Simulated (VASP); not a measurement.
# RbHo (P1) in VASP: single point with PBE

Aim: the single point of RbHo with PBE.

Program: VASP 6.6.1. These are calculated values, not measurements. Logs are shortened: lines on timing, memory, paths and dates and some standing lists are left out, and cuts for length are marked.

## (1) The cell of the first run

The typed cell holds 2 atoms: a = 3.960 Å, b = 3.850 Å, c = 6.495 Å, α = 88.73°, β = 91.13°, γ = 123.44°.

## (2) Single point, PBE

The input, INCAR:

```
ALGO = Normal
EDIFF = 1E-6
ENCUT = 600
GGA = PE
GGA_COMPAT = F
ISIF = 2
ISMEAR = -1
LASPH = T
LCHARG = F
LMAXMIX = 6
LREAL = F
LWAVE = F
NBANDS = 22
NELM = 200
PREC = Accurate
SIGMA = 0.15
```

The input, KPOINTS:

```
Automatic mesh
0
Gamma
  2 2 1
  0.5 0.5 0
```

The input, POSCAR:

```
RbHo
1.0
    3.9590110000     -0.0842090000     -0.0389040000
   -2.0524320000      3.2566390000      0.0431160000
   -0.0635290000      0.0446210000      6.4944610000
Ho Rb
1 1
Direct
   -0.0075260000      0.0630740000      0.9067340000
    0.4691970000      0.8220660000      1.4076790000
```

Potentials or basis: VASP PAW PBE potentials, release 64 (Ho, Rb_sv).

Launch:

```console
$ cat potpaw_PBE.64/Ho/POTCAR potpaw_PBE.64/Rb_sv/POTCAR > POTCAR
$ mpirun -np 1 vasp_std > vasp.out
```

OUTCAR:

```text
EDIFF = 1E-6
   ENCUT = 600
   GGA = PE
   ISIF = 2
   ISMEAR = -1
   LASPH = T
   LREAL = F
   NELM = 200
   PREC = Accurate

 ion  position               nearest neighbor table
   1  0.992  0.063  0.907-   2 3.66   2 3.71   2 4.04   2 4.07   2 4.10   2 4.15
   2  0.469  0.822  0.408-   1 3.66   1 3.71   1 4.04   1 4.07   1 4.10   1 4.15

  LATTYP: Found a triclinic cell.
 ALAT       =     3.8496796854
 B/A-ratio  =     0.9614479000
 C/A-ratio  =     1.6871338715
 COS(alpha) =     0.0019879247
 COS(beta)  =     0.0222257392
 COS(gamma) =     0.4504636567

  Lattice vectors:

 A1 = (   2.0524320000,  -3.2566390000,  -0.0431160000)
 A2 = (  -1.9065790000,  -3.1724300000,  -0.0042120000)
 A3 = (   0.0635290000,  -0.0446210000,  -6.4944610000)

Analysis of symmetry for initial positions (statically):
=====================================================================
 Subroutine PRICEL returns:
 Original cell was already a primitive cell.

 Routine SETGRP: Setting up the symmetry group for a
 triclinic supercell.

 Subroutine GETGRP returns: Found  1 space group operations
 (whereof  1 operations were pure point group operations)
 out of a pool of  2 trial point group operations.

The static configuration has the point symmetry C_1 .

Analysis of symmetry for dynamics (positions and initial velocities):
=====================================================================
 Subroutine PRICEL returns:
 Original cell was already a primitive cell.

 Routine SETGRP: Setting up the symmetry group for a
 triclinic supercell.

 Subroutine GETGRP returns: Found  1 space group operations
 (whereof  1 operations were pure point group operations)
 out of a pool of  2 trial point group operations.

The dynamic configuration has the point symmetry C_1 .

 Subroutine INISYM returns: Found  1 space group operations
 (whereof  1 operations are pure point group operations),
 and found     1 'primitive' translations

----------------------------------------------------------------------------------------

                                     Primitive cell

  volume of cell :      82.5992

  direct lattice vectors                    reciprocal lattice vectors
     3.959011000 -0.084209000 -0.038904000     0.256033827  0.161341748  0.001396012
    -2.052432000  3.256639000  0.043116000     0.006600017  0.311252032 -0.002073934
    -0.063529000  0.044621000  6.494461000     0.001489912 -0.001099876  0.153999497

  length of vectors
     3.960097571  3.849679685  6.494924992     0.302632498  0.311328907  0.154010632

  position of ions in fractional coordinates (direct lattice)
     0.992474000  0.063074000  0.906734000
     0.469197000  0.822066000  0.407679000

  ion indices of the primitive-cell ions
   primitive index   ion index
                 1           1
                 2           2

----------------------------------------------------------------------------------------

 KPOINTS: Automatic mesh

Automatic generation of k-mesh.
 Grid dimensions read from file:
 generate k-points for:    2    2    1

 Generating k-lattice:

  Cartesian coordinates                     Fractional coordinates (reciprocal lattice)
     0.128016914  0.080670874  0.000698006     0.500000000 -0.000000000 -0.000000000
     0.003300008  0.155626016 -0.001036967    -0.000000000  0.500000000  0.000000000
     0.001489912 -0.001099876  0.153999497     0.000000000  0.000000000  1.000000000

  Length of vectors
     0.151316249  0.155664454  0.154010632

  Shift w.r.t. Gamma in fractional coordinates (k-lattice)
     0.500000000  0.500000000  0.000000000

 Subroutine IBZKPT returns following result:
 ===========================================

 Found      2 irreducible k-points:

 Following reciprocal coordinates:
            Coordinates               Weight
  0.250000  0.250000  0.000000      2.000000
 -0.250000  0.250000  0.000000      2.000000
   k-points           NKPTS =      2   k-points in BZ     NKDIM =      2   number of bands    NBANDS=     22
   number of dos      NEDOS =    301   number of ions     NIONS =      2
   total plane-waves  NPLWV =  55296
   dimension x,y,z NGX =    32 NGY =   32 NGZ =   54
   dimension x,y,z NGXF=    64 NGYF=   64 NGZF=  108
   ions per type =               1   1
   NGX,Y,Z   is equivalent  to a cutoff of  13.43, 13.82, 13.82 a.u.
   NGXF,Y,Z  is equivalent  to a cutoff of  26.87, 27.64, 27.64 a.u.
 SYSTEM =  unknown system
   PREC   = accura    normal or accurate (medium, high low for compatibility)
   ISTART =      0    job   : 0-new  1-cont  2-samecut
   ICHARG =      2    charge: 1-file 2-atom 10-const
   ISPIN  =      1    spin polarized calculation?
   LNONCOLLINEAR =      F non collinear calculations
   LSORBIT =      F    spin-orbit coupling
   LASPH  =      T    aspherical Exc in radial PAW
   ENCUT  =  600.0 eV  44.10 Ry    6.64 a.u.   7.91  7.69 12.97*2*pi/ulx,y,z
   NELM   =    200;   NELMIN=  2; NELMDL= -5     # of ELM steps
   EDIFF  = 0.1E-05   stopping-criterion for ELM
   LREAL  =      F    real-space projection
   EDIFFG = 0.1E-04   stopping-criterion for IOM
   NSW    =      0    number of steps for IOM
   IBRION =     -1    ionic relax: 0-MD 1-quasi-New 2-CG
   NFREE  =      0    steps in history (QN), initial steepest desc. (CG)
   ISIF   =      2    stress and relaxation
   ISYM   =      2    0-nonsym 1-usesym 2-fastsym
   POTIM  = 0.5000    time-step for ionic-motion
   TEBEG  =    0.0;   TEEND  =   0.0 temperature during run
   PSTRESS=    0.0 pullay stress
   NELECT =      30.0000    total number of electrons
   NUPDOWN=      -1.0000    fix difference up-down
   EMIN   =  10.00;   EMAX   =-10.00  energy-range for DOS
   EFERMI =   0.00;   METHOD = LEGACY
   ISMEAR =    -1;   SIGMA  =   0.15  broadening in eV -4-tet -1-fermi 0-gaus
   EFERMI_NEDOS =   21; number of points for ismear=-14 and -15
   IALGO  =     38    algorithm
   IMIX   =      4    mixing-type and parameters
     AMIX     =   0.40;   BMIX     =  1.00
     AMIX_MAG =   1.60;   BMIX_MAG =  1.00
  volume/ion in A,a.u.               =      41.30       278.70
  Fermi-wavevector in a.u.,A,eV,Ry     =   1.168037  2.207270 18.562572  1.364311
  Thomas-Fermi vector in A             =   2.304529
   LORBIT       =      0    0 simple, 1 ext, 2 COOP (PROOUT), +10 PAW based schemes
   GGA     = PE    functional components
   LHFCALC =     F    Hartree Fock is set to
   AEXX    =    0.0000 exact exchange contribution
   IVDW    =     0    specifies the selected vdW correction
   LEPSILON=     F    determine dielectric tensor
   LRPA    =     F    only Hartree local field effects (RPA)
 non-spin polarized calculation
  energy-cutoff  :      600.00
  volume of cell :       82.60
 maximum number of plane-waves:      2760
   NGX = 15   NGY = 15   NGZ = 25

 number of electron      29.9999999 magnetization

 Free energy of the ion-electron system (eV)
  ---------------------------------------------------
  ext. energy  EPLUGINS =         0.00000000
  ---------------------------------------------------
  free energy    TOTEN  =        -4.32924042 eV

  energy without entropy =       -3.02651701  energy(sigma->0) =       -3.67787872

 E-fermi :   2.2654     XC(G=0):  -8.3116

 val. band max:        2.1127718347   @ k =  -0.2500   0.2500   0.0000
 cond. band min:       2.3945950976   @ k =  -0.2500   0.2500   0.0000
 fundamental gap:      0.2818232629
 Fermi energy:         2.2654370533

 k-point     1 :       0.2500    0.2500    0.0000
  band No.  band energies     occupation
      1     -44.7438      2.00000
      2     -26.5288      2.00000
      3     -20.2314      2.00000
      4     -20.2051      2.00000
      5     -20.1398      2.00000
      6     -11.1714      2.00000
      7     -10.7449      2.00000
      8     -10.6117      2.00000
      9       1.3458      1.99566
     10       2.0012      1.70682
     11       2.0315      1.65250
     12       2.0368      1.64226
     13       2.0460      1.62404
     14       2.0504      1.61487
     15       2.0888      1.52906
     16       2.1003      1.50097
     17       2.4968      0.35229
     18       2.5560      0.25187
     19       3.1899      0.00420
     20       3.9333      0.00003
     21       4.9081      0.00000
     22       5.1626      0.00000

 k-point     2 :      -0.2500    0.2500    0.0000
  band No.  band energies     occupation
      1     -44.7541      2.00000
      2     -26.5951      2.00000
      3     -20.2340      2.00000
      4     -20.1682      2.00000
      5     -19.9764      2.00000
      6     -10.8600      2.00000
      7     -10.7159      2.00000
      8     -10.3741      2.00000
      9      -0.7674      2.00000
     10       1.9815      1.73815
     11       2.0037      1.70264
     12       2.0169      1.67966
     13       2.0367      1.64254
     14       2.0858      1.53614
     15       2.0950      1.51402
     16       2.1128      1.46908
     17       2.3946      0.59424
     18       2.5589      0.24767
     19       3.3681      0.00128
     20       4.8159      0.00000
     21       5.1812      0.00000
     22       5.9591      0.00000

------------------------ aborting loop because EDIFF is reached ----------------------------------------

  FORCE on cell =-STRESS in cart. coord.  units (eV):
  Direction    XX          YY          ZZ          XY          YZ          ZX
  --------------------------------------------------------------------------------------
  -------------------------------------------------------------------------------------
  Total        1.9177230      3.1442619      1.9032490      1.5103345      0.0375357     -0.0594387
  in kB       37.1980857     60.9892678     36.9173334     29.2959682      0.7280805     -1.1529326
  external PRESSURE =      45.0348956 kB  Pullay stress =       0.0000000 kB

 VOLUME and BASIS-vectors are now :
 -----------------------------------------------------------------------------
  energy-cutoff  :      600.00
  volume of cell :       82.60
      direct lattice vectors                 reciprocal lattice vectors
     3.959011000 -0.084209000 -0.038904000     0.256033827  0.161341748  0.001396012
    -2.052432000  3.256639000  0.043116000     0.006600017  0.311252032 -0.002073934
    -0.063529000  0.044621000  6.494461000     0.001489912 -0.001099876  0.153999497

 POSITION                                       TOTAL-FORCE (eV/Angst)
 -----------------------------------------------------------------------------------
      3.74216      0.16229      5.85286         0.068342      0.041628      0.031831
      0.14442      2.65585      2.66485        -0.068342     -0.041628     -0.031831
 -----------------------------------------------------------------------------------
    total drift:                               -0.000123     -0.003562      0.001453

  FREE ENERGIE OF THE ION-ELECTRON SYSTEM (eV)
  ---------------------------------------------------
  free  energy   TOTEN  =        -4.3292404235 eV

  energy  without entropy=       -3.0265170132  energy(sigma->0) =       -3.67787872
```

Wall time 62 s (1 thread of AMD EPYC 7R43 (Zen 3), shared host); peak memory 0.18 GiB.

Results:

* Free energy: -4.3292 eV
* Pressure: 4.5 GPa
* Largest force: 0.086 eV/Å

Forces on the atoms (eV/Å):
```
Ho   0.068  0.042  0.032
Rb  -0.068 -0.042 -0.032
```

Stress tensor (GPa, compression positive):
```
 3.72  2.93 -0.12
 2.93  6.10  0.07
-0.12  0.07  3.69
```

Caveat: the k points lie up to 0.97 Å⁻¹ apart; spin-orbit coupling is left out, which moves the levels of the heavy elements; semilocal functionals describe open f shells poorly, which spoils levels, moments and volumes.
